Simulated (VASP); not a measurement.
# Fe2O3 (R-3c) in VASP: single point with revPBE+D4

Aim: the single point of Fe2O3 with revPBE+D4.

Everything below comes from runs of VASP 6.6.1. Logs are shortened: lines on timing, memory, paths and dates and some standing lists are left out, and cuts for length are marked.

## 1. The cell of the first run

The structure is trigonal, space group R-3c (No. 167). Conventional cell: a = 4.986 Å, b = 4.986 Å, c = 13.764 Å, α = 90.00°, β = 90.00°, γ = 120.00°. Within 2.5 Å of Fe (site symmetry 3) lie 6 O at 1.91 to 2.13 Å. O (site symmetry 2) has 4 Fe at 1.91 to 2.13 Å within 2.5 Å.

## 2. Single point, revPBE+D4, collinear spin, ferromagnetic start

INCAR

```
ALGO     = Normal         # electronic algorithm
EDIFF    = 1E-6           # SCF threshold, eV
ENCUT    = 600            # plane-wave cutoff, eV
GGA      = RE             # functional
GGA_COMPAT= F            
ISIF     = 2              # what is computed and relaxed
ISMEAR   = -1             # smearing method
ISPIN    = 2              # spin polarisation
IVDW     = 13             # dispersion correction
LASPH    = T              # aspherical terms in the spheres
LCHARG   = T              # write CHGCAR
LELF     = T              # ELF
LMAXMIX  = 4              # l up to which the mixer works
LORBIT   = 11             # projections on sites
LREAL    = F              # projectors in reciprocal space
LVHAR    = T            
LWAVE    = F              # write WAVECAR
MAGMOM   = 3 3 3 3 0 0 0 0 0 0 # initial moments
NBANDS   = 49             # bands
NELM     = 200            # most SCF steps
PREC     = Accurate       # precision mode
SIGMA    = 0.05           # smearing width, eV
```

KPOINTS

```
k-points
0
Gamma
  7 7 7
```

POSCAR

```
Fe2O3
1.0
    2.4928289630      1.4392354728      4.5881194072
   -2.4928289630      1.4392354728      4.5881194072
    0.0000000000     -2.8784709457      4.5881194072
Fe O
4 6
Direct
    0.3530442777      0.3530442777      0.3530442777
    0.1469557223      0.1469557223      0.1469557223
    0.6469557223      0.6469557223      0.6469557223
    0.8530442777      0.8530442777      0.8530442777
    0.5676707315      0.2500000000      0.9323292685
    0.2500000000      0.9323292685      0.5676707315
    0.9323292685      0.5676707315      0.2500000000
    0.4323292685      0.7500000000      0.0676707315
    0.7500000000      0.0676707315      0.4323292685
    0.0676707315      0.4323292685      0.7500000000
```

Potentials or basis: VASP PAW PBE potentials, release 64 (Fe, O).

On the command line:

```console
cat potpaw_PBE.64/Fe/POTCAR potpaw_PBE.64/O/POTCAR > POTCAR
mpirun -np 1 vasp_std > vasp.out
```

OUTCAR:

```text
EDIFF = 1E-6
   ENCUT = 600
   GGA = RE
   ISIF = 2
   ISMEAR = -1
   ISPIN = 2
   IVDW = 13
   LASPH = T
   LORBIT = 11
   LREAL = F
   NELM = 200
   PREC = Accurate

 ion  position               nearest neighbor table
   1  0.353  0.353  0.353-   8 1.91   9 1.91  10 1.91   6 2.13   7 2.13   5 2.13   2 2.84   3 2.93
                             3 2.93   3 2.93
   2  0.147  0.147  0.147-   9 1.91   8 1.91  10 1.91   5 2.13   7 2.13   6 2.13   1 2.84   4 2.93
                             4 2.93   4 2.93
   3  0.647  0.647  0.647-   5 1.91   6 1.91   7 1.91   9 2.13  10 2.13   8 2.13   4 2.84   1 2.93
                             1 2.93   1 2.93
   4  0.853  0.853  0.853-   6 1.91   5 1.91   7 1.91   8 2.13  10 2.13   9 2.13   3 2.84   2 2.93
                             2 2.93   2 2.93
   5  0.568  0.250  0.932-   3 1.91   4 1.91   2 2.13   1 2.13
   6  0.250  0.932  0.568-   4 1.91   3 1.91   1 2.13   2 2.13
   7  0.932  0.568  0.250-   3 1.91   4 1.91   1 2.13   2 2.13
   8  0.432  0.750  0.068-   1 1.91   2 1.91   4 2.13   3 2.13
   9  0.750  0.068  0.432-   2 1.91   1 1.91   3 2.13   4 2.13
  10  0.068  0.432  0.750-   1 1.91   2 1.91   3 2.13   4 2.13

  LATTYP: Found a trigonal (rhomboedric) cell.
 ALAT       =     5.4163119075
 COS(alpha) =     0.5763495935

  Lattice vectors:

 A1 = (   2.4928289630,   1.4392354728,   4.5881194072)
 A2 = (  -2.4928289630,   1.4392354728,   4.5881194072)
 A3 = (   0.0000000000,  -2.8784709457,   4.5881194072)

Analysis of symmetry for initial positions (statically):
=====================================================================
 Subroutine PRICEL returns:
 Original cell was already a primitive cell.

 Routine SETGRP: Setting up the symmetry group for a
 trigonal (rhombohedral) supercell.

 Subroutine GETGRP returns: Found 12 space group operations
 (whereof  6 operations were pure point group operations)
 out of a pool of 12 trial point group operations.

The static configuration has the point symmetry S_6 .
 The point group associated with its full space group is D_3d.

Analysis of symmetry for dynamics (positions and initial velocities):
=====================================================================
 Subroutine PRICEL returns:
 Original cell was already a primitive cell.

 Routine SETGRP: Setting up the symmetry group for a
 trigonal (rhombohedral) supercell.

 Subroutine GETGRP returns: Found 12 space group operations
 (whereof  6 operations were pure point group operations)
 out of a pool of 12 trial point group operations.

The dynamic configuration has the point symmetry S_6 .
 The point group associated with its full space group is D_3d.

Analysis of structural, dynamic, and magnetic symmetry:
=====================================================================
 Subroutine PRICEL returns:
 Original cell was already a primitive cell.

 Routine SETGRP: Setting up the symmetry group for a
 trigonal (rhombohedral) supercell.

 Subroutine GETGRP returns: Found 12 space group operations
 (whereof  6 operations were pure point group operations)
 out of a pool of 12 trial point group operations.

The overall configuration has the point symmetry S_6 .
 The point group associated with its full space group is D_3d.

 Subroutine INISYM returns: Found 12 space group operations
 (whereof  6 operations are pure point group operations),
 and found     1 'primitive' translations

----------------------------------------------------------------------------------------

                                     Primitive cell

  volume of cell :      98.7666

  direct lattice vectors                    reciprocal lattice vectors
     2.492828963  1.439235473  4.588119407     0.200575333  0.115802223  0.072651408
    -2.492828963  1.439235473  4.588119407    -0.200575333  0.115802223  0.072651408
     0.000000000 -2.878470946  4.588119407     0.000000000 -0.231604445  0.072651408

  length of vectors
     5.416311908  5.416311908  5.416311908     0.242732046  0.242732046  0.242732046

  position of ions in fractional coordinates (direct lattice)
     0.353044278  0.353044278  0.353044278
     0.146955722  0.146955722  0.146955722
     0.646955722  0.646955722  0.646955722
     0.853044278  0.853044278  0.853044278
     0.567670732  0.250000000  0.932329268
[... 84 lines left out ...]
   ISPIN  =      2    spin polarized calculation?
   LNONCOLLINEAR =      F non collinear calculations
   LSORBIT =      F    spin-orbit coupling
   LASPH  =      T    aspherical Exc in radial PAW
   ENCUT  =  600.0 eV  44.10 Ry    6.64 a.u.  10.82 10.82 10.82*2*pi/ulx,y,z
   NELM   =    200;   NELMIN=  2; NELMDL= -5     # of ELM steps
   EDIFF  = 0.1E-05   stopping-criterion for ELM
   LREAL  =      F    real-space projection
   EDIFFG = 0.1E-04   stopping-criterion for IOM
   NSW    =      0    number of steps for IOM
   IBRION =     -1    ionic relax: 0-MD 1-quasi-New 2-CG
   NFREE  =      0    steps in history (QN), initial steepest desc. (CG)
   ISIF   =      2    stress and relaxation
   ISYM   =      2    0-nonsym 1-usesym 2-fastsym
   POTIM  = 0.5000    time-step for ionic-motion
   TEBEG  =    0.0;   TEEND  =   0.0 temperature during run
   PSTRESS=    0.0 pullay stress
   NELECT =      68.0000    total number of electrons
   NUPDOWN=      -1.0000    fix difference up-down
   EMIN   =  10.00;   EMAX   =-10.00  energy-range for DOS
   EFERMI =   0.00;   METHOD = LEGACY
   ISMEAR =    -1;   SIGMA  =   0.05  broadening in eV -4-tet -1-fermi 0-gaus
   EFERMI_NEDOS =   21; number of points for ismear=-14 and -15
   IALGO  =     38    algorithm
   IMIX   =      4    mixing-type and parameters
     AMIX     =   0.40;   BMIX     =  1.00
     AMIX_MAG =   1.60;   BMIX_MAG =  1.00
  volume/ion in A,a.u.               =       9.88        66.65
  Fermi-wavevector in a.u.,A,eV,Ry     =   1.445576  2.731743 28.431972  2.089691
  Thomas-Fermi vector in A             =   2.563743
   LORBIT       =     11    0 simple, 1 ext, 2 COOP (PROOUT), +10 PAW based schemes
   GGA     = RE    functional components
   LHFCALC =     F    Hartree Fock is set to
   AEXX    =    0.0000 exact exchange contribution
   IVDW    =    13    specifies the selected vdW correction
   LEPSILON=     F    determine dielectric tensor
   LRPA    =     F    only Hartree local field effects (RPA)
 spin polarized calculation
  energy-cutoff  :      600.00
  volume of cell :       98.77
 maximum number of plane-waves:      3312
 NGX is ok and might be reduce to    48

 number of electron      68.0000004 magnetization      12.1660168

 Free energy of the ion-electron system (eV)
  ---------------------------------------------------
  ext. energy  EPLUGINS =         0.00000000
  ---------------------------------------------------
  free energy    TOTEN  =       -70.15979189 eV

  energy without entropy =      -70.07019907  energy(sigma->0) =      -70.11499548

 E-fermi :   4.6259     XC(G=0): -11.5889

 val. band max:        4.6205285934   @ k =   0.4286   0.2857   0.2857
 cond. band min:       4.6267263065   @ k =   0.2857   0.2857   0.1429
 fundamental gap:      0.0061977131
 Fermi energy:         4.6258810215

 spin component 1

 k-point     1 :       0.0000    0.0000    0.0000
  band No.  band energies     occupation
      1     -15.6570      1.00000
      2     -14.1394      1.00000
      3     -14.1284      1.00000
      4     -14.1284      1.00000
      5     -14.0457      1.00000
      6     -14.0457      1.00000
[... 1165 lines left out ...]
     45      10.7715      0.00000
     46      13.2298      0.00000

 [... further k-points ...]

 spin component 2

 k-point     1 :       0.0000    0.0000    0.0000
  band No.  band energies     occupation
      1     -15.4270      1.00000
      2     -13.9197      1.00000
      3     -13.8806      1.00000
      4     -13.8806      1.00000
      5     -13.8150      1.00000
      6     -13.8150      1.00000
[... 1165 lines left out ...]
     45      11.3175      0.00000
     46      13.7038      0.00000

 [... further k-points ...]

 [bands above 46 left out]

------------------------ aborting loop because EDIFF is reached ----------------------------------------

  DFT-D4 for vdW energy calculation

  Edisp (eV):   -5.57821

  FORCE on cell =-STRESS in cart. coord.  units (eV):
  Direction    XX          YY          ZZ          XY          YZ          ZX
  --------------------------------------------------------------------------------------
  -------------------------------------------------------------------------------------
  Total      -0.32253    -0.32253    -0.31200    -0.00000     0.00000     0.00000
  in kB      -5.23207    -5.23207    -5.06123    -0.00000     0.00000     0.00000
  external pressure =       -5.18 kB  Pullay stress =        0.00 kB

 VOLUME and BASIS-vectors are now :
 -----------------------------------------------------------------------------
  energy-cutoff  :      600.00
  volume of cell :       98.77
      direct lattice vectors                 reciprocal lattice vectors
     2.492828963  1.439235473  4.588119407     0.200575333  0.115802223  0.072651408
    -2.492828963  1.439235473  4.588119407    -0.200575333  0.115802223  0.072651408
     0.000000000 -2.878470946  4.588119407     0.000000000 -0.231604445  0.072651408

 POSITION                                       TOTAL-FORCE (eV/Angst)
 -----------------------------------------------------------------------------------
      0.00000     -0.00000      4.85943        -0.000000      0.000000     -0.030394
      0.00000     -0.00000      2.02275        -0.000000     -0.000000      0.030394
      0.00000     -0.00000      8.90493        -0.000000     -0.000000      0.030394
      0.00000     -0.00000     11.74161        -0.000000      0.000000     -0.030394
      0.79190     -1.50686      8.02921        -0.007079     -0.012262      0.000000
     -1.70093      0.06763      8.02921        -0.007079      0.012262      0.000000
      0.90903      1.43924      8.02921         0.014159      0.000000      0.000000
     -0.79190      1.50686      5.73515         0.007079      0.012262      0.000000
      1.70093     -0.06763      5.73515         0.007079     -0.012262      0.000000
     -0.90903     -1.43924      5.73515        -0.014159      0.000000      0.000000
 -----------------------------------------------------------------------------------
    total drift:                                0.000000     -0.000000     -0.000000

  FREE ENERGIE OF THE ION-ELECTRON SYSTEM (eV)
  ---------------------------------------------------
  free  energy   TOTEN  =       -75.7380019846 eV

  energy  without entropy=      -75.6484091602  energy(sigma->0) =      -75.69320557

 total charge

# of ion       s       p       d       tot
------------------------------------------
    1        0.369   0.530   6.070   6.969
    2        0.369   0.530   6.070   6.969
    3        0.369   0.530   6.070   6.969
    4        0.369   0.530   6.070   6.969
    5        1.573   3.413   0.000   4.986
    6        1.573   3.413   0.000   4.986
    7        1.573   3.413   0.000   4.986
    8        1.573   3.413   0.000   4.986
    9        1.573   3.413   0.000   4.986
   10        1.573   3.413   0.000   4.986
--------------------------------------------------
tot         10.917  22.596  24.281  57.794

 magnetization (x)

# of ion       s       p       d       tot
------------------------------------------
    1        0.022   0.029   2.749   2.799
    2        0.022   0.029   2.749   2.799
    3        0.022   0.029   2.749   2.799
    4        0.022   0.029   2.749   2.799
    5        0.019   0.089   0.000   0.107
    6        0.019   0.089   0.000   0.107
    7        0.019   0.089   0.000   0.107
    8        0.019   0.089   0.000   0.107
    9        0.019   0.089   0.000   0.107
   10        0.019   0.089   0.000   0.107
--------------------------------------------------
tot          0.199   0.648  10.995  11.842
```

Wall time 18 min (1 thread of Oxide Virtual Turin-like, shared host); peak memory 0.6 GiB.

What came out:

- Free energy: -75.7380 eV
- Pressure: -0.5 GPa
- Largest force: 0.030 eV/Å
- Net moment: 12.17 μB per cell
- Site moments: Fe +2.80; O +0.11 μB
- Valence electrons inside the program's atomic spheres: Fe 6.97; O 4.99
- Dispersion energy per atom: -0.558 eV

Forces in eV/Å, atoms in the order of the input:
```
Fe   0.000  0.000 -0.030
Fe   0.000  0.000  0.030
Fe   0.000  0.000  0.030
Fe   0.000  0.000 -0.030
O   -0.007 -0.012  0.000
O   -0.007  0.012  0.000
O    0.014  0.000  0.000
O    0.007  0.012  0.000
O    0.007 -0.012  0.000
O   -0.014  0.000  0.000
```

Caveat: the PAW data sets were made with another functional, which shifts forces and pressure a little; semilocal functionals often make such compounds metallic where correlation or magnetic order opens a gap, which also shifts bond lengths; the run started ferromagnetic, and an antiferromagnetic order may lie lower in energy. With open d or f shells a metallic result of revPBE can be an artefact of self-interaction; +U or a hybrid may open a gap.
